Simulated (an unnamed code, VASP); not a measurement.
**ZrO2: VASP beside the unnamed code**

```
Zr O
1.0
     0.00000    2.54472    2.54472
     2.54472    0.00000    2.54472
     2.54472    2.54472    0.00000
Zr O
1 2
Direct
  0.97053 0.02947 0.97053
  0.25000 0.25000 0.25000
  0.75000 0.75000 0.75000
```

Alike in both runs: task single point; functional r2SCAN; k mesh 8 × 8 × 8; occupations gaussian, width 0.05 eV; no spin polarisation.

|  | VASP | unnamed code |
| --- | --- | --- |
| version | VASP 6.6.1 | unnamed code |
| potentials or method | VASP PAW PBE potentials, release 64 (Zr_sv, O), cutoff 660 eV | scalar-relativistic, plane waves, PAW |
| valence electrons in the cell | 24 | 24 |

VASP gave:

- gap on the k mesh at the Fermi level (eV): 3.81
- least direct gap on the mesh (eV): 4.24
- pressure (GPa): 2.4
- traceless stress, the component that is largest in VASP (GPa): -0.16
- rms of the force components (eV/Å): 0.380

Q: What did the unnamed code give for the same quantities?

A: gap on the k mesh at the Fermi level (eV): 3.83; least direct gap on the mesh (eV): 4.25; pressure (GPa): 2.4; traceless stress, the component that is largest in VASP (GPa): -0.13; rms of the force components (eV/Å): 0.370.

VASP's potentials were made for PBE, not for r2SCAN. Atom by atom the forces differ by 0.010 eV/Å (rms over components).

Time and hardware:

- unnamed code: 9.1 s of wall time on 2 threads of an Intel Xeon at 2.5 GHz (Skylake/Cascade Lake), started by `dft run input.yaml --threads 2 --pin off --max-ram 5120MiB --backend cpu --events-out ev --progress --plain --runs-dir out`.

Each run was timed once on a host shared with other jobs, which can slow it. A time includes anything else that the run computed. The unnamed code was a development build.
